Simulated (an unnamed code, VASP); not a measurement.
## NaHfO in VASP and in the unnamed code

The input INCAR:

```
SYSTEM = NaHfO
ALGO = Normal
EDIFF = 1E-7
EDIFFG = -0.01
ENCUT = 600
GGA = PE
IBRION = 2
ISIF = 3
ISMEAR = 0
LASPH = .True.
LCHARG = .False.
LREAL = .False.
LWAVE = .False.
NELM = 60
NSW = 100
PREC = Accurate
SIGMA = 0.1
```

KPOINTS

```
k-points
0
Gamma
  8 8 10
  0 0 0
```

Contents of POSCAR:

```
NaHfO
1.0
    5.5155072131      0.0000000000      0.0000000000
    0.0000000000      5.5155072131      0.0000000000
    0.0000000000      0.0000000000      4.1890172254
Na Hf O
2 2 2
Direct
    0.5000000000      0.5000000000      0.7698831891
    0.5000000000      0.5000000000      0.2301168109
    0.5000000000      0.0000000000      0.5000000000
    0.0000000000      0.5000000000      0.5000000000
    0.5000000000      0.0000000000      0.0000000000
    0.0000000000      0.5000000000      0.0000000000
```

Input for the unnamed code:

```yaml
crystal:
  lattice:
    - [5.5155072131, 0.0, 0.0]
    - [0.0, 5.5155072131, 0.0]
    - [0.0, 0.0, 4.1890172254]
  atoms:
    - { symbol: Na, position: [0.5, 0.5, 0.7698831891] }
    - { symbol: Na, position: [0.5, 0.5, 0.2301168109] }
    - { symbol: Hf, position: [0.5, 0.0, 0.5] }
    - { symbol: Hf, position: [0.0, 0.5, 0.5] }
    - { symbol: O, position: [0.5, 0.0, 0.0] }
    - { symbol: O, position: [0.0, 0.5, 0.0] }
basis:
  ecutwfc: 420
kpoints:
  mp_grid: { grid: [8, 8, 10] }
hamiltonian:
  xc: pbe
scf:
  occupations: { method: gaussian, width: 0.1 }
output:
  forces: true
  stress: true
  eigenvalues: true
relax:
  adjacent_minimum: "off"
  f_tol: 0.01
  max_steps: 80
  cell: { stress_tol: 0.05 }
```

Alike in both runs: task relaxation of cell and atoms; functional PBE; k mesh 8 × 8 × 10; occupations gaussian, width 0.1 eV; no spin polarisation.

|  | VASP | unnamed code |
| --- | --- | --- |
| version | VASP 6.6.1 | unnamed code |
| potentials or method | VASP PAW PBE potentials, release 64 (Na_pv, Hf_pv, O) | scalar-relativistic, plane waves, PAW |
| plane-wave cutoff (eV) | 600 | 420 |
| valence electrons in the cell | 46 | 82 |

The unnamed code gave:

```
gap on the k mesh at the Fermi level, each at its own relaxed structure (eV)  : none
relaxed volume (Å³/atom)                                                      : 21.85
relaxed length of the cell vector where the two differ most in proportion (Å) : 4.170
```

**Question.** Estimate VASP's values.

**Answer.** gap on the k mesh at the Fermi level, each at its own relaxed structure (eV): none; relaxed volume (Å³/atom): 21.75; relaxed length of the cell vector where the two differ most in proportion (Å): 4.156.

A gap of «none» marks a metal or a gap that the smearing closes. VASP's potentials hold 46 valence electrons a cell and the unnamed code's 82, so a difference there can come from the potentials and not from the codes.

Neither program's run includes spin-orbit coupling.

Time and hardware:

- unnamed code: 139 s of wall time on 1 thread of an Intel Xeon Gold 6455B (Sapphire Rapids), started by `dft run input.yaml --threads 1 --pin off --max-ram 2560MiB --backend cpu --events-out ev --progress --plain --runs-dir out`.

Each time is that of a single run on a host shared with other jobs, which can slow it. The unnamed code's time covers its whole relaxation, of 8 steps. The unnamed code was a development build.
